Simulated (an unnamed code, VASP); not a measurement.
Two plane-wave programs on Ge3N4

Contents of INCAR:

```
SYSTEM = Ge3N4
PREC     = Accurate       ! precision mode
ENCUT    = 600            ! plane-wave cutoff, eV
EDIFF    = 1E-6           ! SCF threshold, eV
ISMEAR   = -1             ! smearing method
SIGMA    = 0.02           ! smearing width, eV
LREAL    = .False.        ! projectors in reciprocal space
LASPH    = .True.         ! aspherical terms in the spheres
NELM     = 120            ! most SCF steps
ALGO     = Normal         ! electronic algorithm
ISIF     = 2              ! what is computed and relaxed
LWAVE    = .False.        ! write WAVECAR
LCHARG   = .True.         ! write CHGCAR
GGA      = PE             ! functional
LELF     = .True.         ! ELF
LVHAR    = .True.       
NBANDS   = 75             ! bands
GGA_COMPAT= .False.
```

The input KPOINTS:

```
Automatic mesh
0
Gamma
  6 6 8
  0 0 0
```

POSCAR

```
Ge3N4
1.0
    8.0439274434      0.0000000000      0.0000000000
   -4.0219637217      6.9662455122      0.0000000000
    0.0000000000      0.0000000000      3.0800560706
Ge N
6 8
Direct
    0.8286382129      0.2349383835      0.7500000000
    0.5936998293      0.8286382129      0.2500000000
    0.2349383835      0.4063001707      0.2500000000
    0.7650616165      0.5936998293      0.7500000000
    0.4063001707      0.1713617871      0.7500000000
    0.1713617871      0.7650616165      0.2500000000
    0.6666666667      0.3333333333      0.7500000000
    0.3333333333      0.6666666667      0.2500000000
    0.6693909105      0.9722062412      0.7500000000
    0.6971846693      0.6693909105      0.2500000000
    0.9722062412      0.3028153307      0.2500000000
    0.0277937588      0.6971846693      0.7500000000
    0.3306090895      0.0277937588      0.2500000000
    0.3028153307      0.3306090895      0.7500000000
```

Input for the unnamed code:

```yaml
crystal:
  lattice:
    - [8.0439274434, 0.0, 0.0]
    - [-4.0219637217, 6.9662455122, 0.0]
    - [0.0, 0.0, 3.0800560706]
  atoms:
    - { symbol: Ge, position: [0.8286382129, 0.2349383835, 0.75] }
    - { symbol: Ge, position: [0.5936998293, 0.8286382129, 0.25] }
    - { symbol: Ge, position: [0.2349383835, 0.4063001707, 0.25] }
    - { symbol: Ge, position: [0.7650616165, 0.5936998293, 0.75] }
    - { symbol: Ge, position: [0.4063001707, 0.1713617871, 0.75] }
    - { symbol: Ge, position: [0.1713617871, 0.7650616165, 0.25] }
    - { symbol: "N", position: [0.6666666667, 0.3333333333, 0.75] }
    - { symbol: "N", position: [0.3333333333, 0.6666666667, 0.25] }
    - { symbol: "N", position: [0.6693909105, 0.9722062412, 0.75] }
    - { symbol: "N", position: [0.6971846693, 0.6693909105, 0.25] }
    - { symbol: "N", position: [0.9722062412, 0.3028153307, 0.25] }
    - { symbol: "N", position: [0.0277937588, 0.6971846693, 0.75] }
    - { symbol: "N", position: [0.3306090895, 0.0277937588, 0.25] }
    - { symbol: "N", position: [0.3028153307, 0.3306090895, 0.75] }
kpoints:
  mp_grid: { grid: [6, 6, 8] }
  band_path:
    path:
      - [0.0, 0.0, 0.0]
      - [0.5, 0.0, 0.0]
      - [0.3333333333, 0.3333333333, 0.0]
      - [0.0, 0.0, 0.5]
      - [0.5, 0.0, 0.5]
      - [0.3333333333, 0.3333333333, 0.5]
    npoints: 1
hamiltonian:
  xc: pbe
scf:
  occupations: { method: fermi_dirac, width: 0.02 }
  n_extra_bands: 7
output:
  forces: true
  stress: true
  eigenvalues: true
```

Alike in both runs: task single point; functional PBE; k mesh 6 × 6 × 8; occupations fermi-dirac, width 0.02 eV; no spin polarisation.

```csv
,VASP,unnamed code
version,VASP 6.6.1,unnamed code
potentials or method,"VASP PAW PBE potentials, release 64 (Ge_d, N)","plane waves, PAW"
plane-wave cutoff (eV),600,420
valence electrons in the cell,124,124
```

|  | VASP | unnamed code | unnamed code less VASP |
| --- | --- | --- | --- |
| gap on the k mesh at the Fermi level (eV) | 2.20 | 2.19 | -0.011 |
| pressure (GPa) | 5.7 | 6.4 | +0.71 |
| traceless stress, the component that is largest in VASP (GPa) | 0.33 | 0.38 | +0.051 |
| rms of the force components (eV/Å) | 0.026 | 0.029 | +0.0034 |

Atom by atom the forces differ by 0.004 eV/Å (rms over components).

Cost of the runs:

- unnamed code: 18 s of wall time on 1 NVIDIA H100 GPU, with 2 threads of an AMD EPYC 7R13 (Zen 3).

Each time is that of a single run on a host shared with other jobs, which can slow it. A run may also have computed things that aren't shown. The unnamed code was a development build.
